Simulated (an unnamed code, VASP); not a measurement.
## PbSe2: VASP beside the unnamed code

The input INCAR:

```
PREC = Accurate
ENCUT = 500
EDIFF = 1E-6
ISMEAR = 0
SIGMA = 0.05
LREAL = F
LASPH = T
NELM = 120
ALGO = Normal
ISIF = 2
LWAVE = F
LCHARG = F
GGA = PS
NBANDS = 20
GGA_COMPAT = F
```

File KPOINTS:

```
regular mesh
0
Gamma
  10 10 10
```

File POSCAR:

```
PbSe2
1.0
    2.0525517140      1.1850412846      5.6842763185
   -2.0525517140      1.1850412846      5.6842763185
    0.0000000000     -2.3700825692      5.6842763185
Pb Se
1 2
Direct
    0.0000000000      0.0000000000      0.0000000000
    0.2316299916      0.2316299916      0.2316299916
    0.7683700084      0.7683700084      0.7683700084
```

Input for the unnamed code:

```yaml
crystal:
  lattice:
    - [2.052551714, 1.1850412846, 5.6842763185]
    - [-2.052551714, 1.1850412846, 5.6842763185]
    - [0.0, -2.3700825692, 5.6842763185]
  atoms:
    - { symbol: Pb, position: [0.0, 0.0, 0.0] }
    - { symbol: Se, position: [0.2316299916, 0.2316299916, 0.2316299916] }
    - { symbol: Se, position: [0.7683700084, 0.7683700084, 0.7683700084] }
basis:
  ecutwfc: 420
  ecutrho_ratio: 4
kpoints:
  mp_grid: { grid: [10, 10, 10] }
hamiltonian:
  xc: pbesol
scf:
  occupations: { method: gaussian, width: 0.05 }
output:
  forces: true
  stress: true
  eigenvalues: true
  populations: true
```

Alike in both runs: task single point; functional PBEsol; k mesh 10 × 10 × 10; occupations gaussian, width 0.05 eV; no spin polarisation.

|  | VASP | unnamed code |
| --- | --- | --- |
| version | VASP 6.6.1 | unnamed code |
| potentials or method | VASP PAW PBE potentials, release 64 (Pb_d, Se), cutoff 500 eV | scalar-relativistic, plane waves, PAW |
| valence electrons in the cell | 26 | 46 |

VASP gave:

| Property | Result |
| --- | --- |
| gap on the k mesh at the Fermi level (eV) | none |
| pressure (GPa) | -2.9 |
| traceless stress, the component that is largest in VASP (GPa) | -0.16 |
| rms of the force components (eV/Å) | 0.010 |

**Question.** Which values does the unnamed code return?

**Answer.** gap on the k mesh at the Fermi level (eV): none; pressure (GPa): -2.9; traceless stress, the component that is largest in VASP (GPa): -0.16; rms of the force components (eV/Å): 0.015.

VASP's potentials were made for PBE, not for PBEsol. Atom by atom the forces differ by 0.005 eV/Å (rms over components). A gap of «none» marks a metal or a gap that the smearing closes. VASP's potentials hold 26 valence electrons a cell and the unnamed code's 46, so a difference there can come from the potentials and not from the codes.

Spin-orbit coupling is off throughout.

Cost of the runs:

- unnamed code: 7.9 s of wall time on 2 threads of an Arm Neoverse V2, started by `dft run input.yaml --threads 2 --pin off --max-ram 2662MiB --backend cpu --events-out ev --progress --plain --runs-dir out`.

Each run was timed once on a host shared with other jobs, which can slow it. A time includes anything else that the run computed. The unnamed code was a development build.
